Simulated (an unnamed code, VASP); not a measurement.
**Two plane-wave programs on MnSe**

Contents of INCAR:

```
PREC = Accurate ; ENCUT = 520
EDIFF = 1E-6 ; ISMEAR = -1
SIGMA = 0.1 ; LREAL = False
LASPH = True ; NELM = 150
ALGO = Normal ; ISIF = 2
LWAVE = False ; LCHARG = False
ISPIN = 2 ; MAGMOM = 4 0
LORBIT = 11 ; LMAXMIX = 4
GGA = CA ; NBANDS = 20
```

File KPOINTS:

```
Automatic mesh
0
Gamma
  11 11 11
```

POSCAR

```
MnSe
1.0
    0.0000000000      2.7200000000      2.7200000000
    2.7200000000      0.0000000000      2.7200000000
    2.7200000000      2.7200000000      0.0000000000
Mn Se
1 1
Direct
    0.0000000000      0.0000000000      0.0000000000
    0.5000000000      0.5000000000      0.5000000000
```

Input for the unnamed code:

```yaml
crystal:
  lattice:
    - [0.0, 2.72, 2.72]
    - [2.72, 0.0, 2.72]
    - [2.72, 2.72, 0.0]
  atoms:
    - { symbol: Mn, position: [0.0, 0.0, 0.0], spin: 4.0 }
    - { symbol: Se, position: [0.5, 0.5, 0.5], spin: 0.0 }
kpoints:
  mp_grid:
    grid: [11, 11, 11]
hamiltonian:
  xc: lda
  hubbard:
    - { species: Mn, l: d, u_eff: 0.0 }
magnetization:
  spin_polarized: true
scf:
  occupations:
    method: fermi_dirac
    width: 0.1
output:
  eigenvalues: true
```

Alike in both runs: task single point; functional LDA; k mesh 11 × 11 × 11; occupations fermi-dirac, width 0.1 eV; collinear spin.

```csv
,VASP,unnamed code
version,VASP 6.6.1,unnamed code
potentials or method,"VASP PAW LDA potentials, release 64 (Mn_pv, Se), cutoff 520 eV","plane waves, PAW"
valence electrons in the cell,19,31
```

|  | VASP | unnamed code | unnamed code less VASP |
| --- | --- | --- | --- |
| gap on the k mesh at the Fermi level (eV) | none | none | - |
| net moment per atom (μB) | 2.24 | 2.28 | +0.040 |
| size of the moment on the site where the two differ most (μB) | 4.05 | 4.13 | +0.076 |

LDA's correlation is that of Perdew and Zunger in VASP and of Perdew and Wang (1992) in the unnamed code. Site moments also hang on the region over which each program counts them. A gap of «none» marks a metal or a gap that the smearing closes. VASP's potentials hold 19 valence electrons a cell and the unnamed code's 31, so a difference there can come from the potentials and not from the codes.

Run times:

- unnamed code: 6.8 s of wall time on 1 thread of an Arm Neoverse V2.

Each time is that of a single run on a shared host, so it is rough. A run may also have computed things that aren't shown. The unnamed code was a development build. These times show the scale of the cost.
